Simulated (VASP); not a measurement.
Write the native input for VASP 6.6.1 that does the following.

* Task: single point
* Functional: r2SCAN
* Potentials or basis: VASP PAW PBE potentials, release 64 (Mo_sv, S)
* Cutoff: 520 eV
* k mesh: 14 × 14 × 14
* Occupations: gaussian, width 0.1 eV
* Spin: collinear spin
* Starting moments: [3.5, 0.0] μB
* Dipole correction: no
* Further INCAR settings: ALGO = Normal; EDIFF = 1e-07; NBANDS = 21

Crystal: MoS.

```
Mo S
1.0
     3.00559    0.00000    0.00000
     0.00000    3.00559    0.00000
     0.00000    0.00000    3.00559
Mo S
1 1
Direct
  0.00000 0.00000 0.00000
  0.50000 0.50000 0.50000
```

These files were run (other wordings do the same):

POSCAR

```
MoS
1.0
    3.0055916534      0.0000000000      0.0000000000
    0.0000000000      3.0055916534      0.0000000000
    0.0000000000      0.0000000000      3.0055916534
Mo S
1 1
Direct
    0.0000000000      0.0000000000      0.0000000000
    0.5000000000      0.5000000000      0.5000000000
```

INCAR.step1

```
ALGO     = Normal         # electronic algorithm
EDIFF    = 1E-4           # SCF threshold, eV
ENCUT    = 520            # plane-wave cutoff, eV
GGA      = PE             # functional
ISMEAR   = 0              # smearing method
ISPIN    = 2              # spin polarisation
LASPH    = True           # aspherical terms in the spheres
LCHARG   = False          # write CHGCAR
LMAXMIX  = 4              # l up to which the mixer works
LREAL    = False          # projectors in reciprocal space
LWAVE    = True           # write WAVECAR
MAGMOM   = 3.5 0          # initial moments
NBANDS   = 21             # bands
NELM     = 150            # most SCF steps
PREC     = Accurate       # precision mode
SIGMA    = 0.1            # smearing width, eV
```

INCAR.step2

```
ALGO     = Normal         # electronic algorithm
EDIFF    = 1E-7           # SCF threshold, eV
ENCUT    = 520            # plane-wave cutoff, eV
ISIF     = 2              # what is computed and relaxed
ISMEAR   = 0              # smearing method
ISPIN    = 2              # spin polarisation
ISTART   = 1            
LASPH    = True           # aspherical terms in the spheres
LCHARG   = False          # write CHGCAR
LMAXMIX  = 4              # l up to which the mixer works
LMIXTAU  = True         
LORBIT   = 11             # projections on sites
LREAL    = False          # projectors in reciprocal space
LWAVE    = False          # write WAVECAR
MAGMOM   = 3.5 0          # initial moments
METAGGA  = R2SCAN         # meta-GGA
NBANDS   = 21             # bands
NELM     = 150            # most SCF steps
PREC     = Accurate       # precision mode
SIGMA    = 0.1            # smearing width, eV
```

KPOINTS

```
k-points
0
Gamma
  14 14 14
```

Potentials or basis: VASP PAW PBE potentials, release 64 (Mo_sv, S).

Command:

```console
$ cat potpaw_PBE.64/Mo_sv/POTCAR potpaw_PBE.64/S/POTCAR > POTCAR
$ cp INCAR.step1 INCAR
$ mpirun -np 1 vasp_std > vasp.out
$ cp INCAR.step2 INCAR
$ mpirun -np 1 vasp_std > vasp.out
```

It gave:

The pressure is -1.0 GPa and the band gap on the k mesh is zero (filled and empty bands overlap). The net moment is 0.00 μB per cell and the valence electrons inside the program's atomic spheres are Mo 12.41; S 3.67.

Caveat: the PAW data sets were made with another functional, which shifts forces and pressure a little.

Run time: 120 s on 1 thread of Intel(R) Xeon(R) 6975P-C (Granite Rapids), with other jobs on the host, peak memory 0.23 GiB.
